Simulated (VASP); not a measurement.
Set up this calculation in VASP 6.6.1, as the native input.

| Item | Value |
| --- | --- |
| Task | single point |
| Functional | PBEsol |
| Potentials or basis | VASP PAW PBE potentials, release 64 (Pd, Pt, Au) |
| Cutoff | 500 eV |
| k mesh | 6 × 6 × 2 |
| Occupations | fermi-dirac, width 0.15 eV |
| Spin | no spin polarisation |
| Dipole correction | no |
| Further INCAR settings | ALGO = Normal; EDIFF = 1e-06; NBANDS = 22 |

The structure of PdPtAu lies in POSCAR:

```
PdPtAu
1.0
    2.8495180000      0.0000000000      0.0000000000
   -1.4247590000      2.4677550000      0.0000000000
    0.0000000000      0.0000000000      6.9863810000
Pd Pt Au
1 1 1
Direct
    0.0000000000      0.0000000000      0.3379550000
    0.6666666667      0.3333333333      0.6590910000
    0.3333333333      0.6666666667      0.0029540000
```

One way to write it, as run:

INCAR

```
  ALGO = Normal
  EDIFF = 1E-6
  ENCUT = 500
  GGA = PS
  GGA_COMPAT = F
  ISIF = 2
  ISMEAR = -1
  LASPH = T
  LCHARG = T
  LELF = T
  LREAL = F
  LVHAR = T
  LWAVE = F
  NBANDS = 22
  NELM = 120
  PREC = Accurate
  SIGMA = 0.15
```

KPOINTS

```
k-points
0
Gamma
  6 6 2
```

Potentials or basis: VASP PAW PBE potentials, release 64 (Pd, Pt, Au).

Run with:

```console
$ cat potpaw_PBE.64/Pd/POTCAR potpaw_PBE.64/Pt/POTCAR potpaw_PBE.64/Au/POTCAR > POTCAR
$ mpirun -np 1 vasp_std > vasp.out
```

It gave:

| Item | Value |
| --- | --- |
| Pressure | -10.5 GPa |
| Largest force | 0.093 eV/Å |

Caveat: the k points lie up to 0.45 Å⁻¹ apart; the PAW data sets were made with another functional, which shifts forces and pressure a little.

It took 19 s on 1 thread of Intel Xeon 6975P-C (shared host), peak memory 0.19 GiB.
